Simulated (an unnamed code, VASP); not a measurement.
## One calculation of Ga3S2, two programs

```xyz
5
Lattice="4.4376 0.0000 0.0000 -2.2188 3.8431 0.0000 0.0000 0.0000 5.5041" Properties=species:S:1:pos:R:3 pbc="T T T"
Ga    2.2188    1.2810    1.3335
Ga    2.2188    1.2810    4.1707
Ga    0.0000    0.0000    2.7521
S     0.0000    0.0000    0.0000
S     0.0000    2.5620    2.7521
```

Change from the starting cell: species swapped into the Co3Ge2 type (P-6m2, No. 187).

Alike in both runs: task relaxation of cell and atoms; functional PBE; k mesh 6 × 6 × 4; occupations gaussian, width 0.1 eV; no spin polarisation.

|  | VASP | unnamed code |
| --- | --- | --- |
| version | VASP 6.6.1 | unnamed code |
| potentials or method | VASP PAW PBE potentials, release 64 (Ga_d, S) | scalar-relativistic, plane waves, PAW |
| plane-wave cutoff (eV) | 600 | 420 |
| valence electrons in the cell | 51 | 51 |

```tsv
	VASP	unnamed code	unnamed code less VASP
gap on the k mesh at the Fermi level, each at its own relaxed structure (eV)	none	none	-
relaxed volume (Å³/atom)	22.00	22.00	0.000
relaxed length of the cell vector where the two differ most in proportion (Å)	6.786	6.756	-0.0301
```

A gap of «none» marks a metal or a gap that the smearing closes.

Noted on VASP's run: the volume moved by over 15 %.

Cost of the runs:

- unnamed code: 177 s of wall time on 1 thread of an AMD EPYC (Zen 3), started by `dft run input.yaml --threads 1 --pin off --max-ram 2560MiB --backend cpu --events-out ev --progress --plain --runs-dir out`.

Each time is that of a single run on a shared host, so it is rough. The unnamed code's time covers its whole relaxation, of 11 steps. The unnamed code was a development build. These times show the scale of the cost.
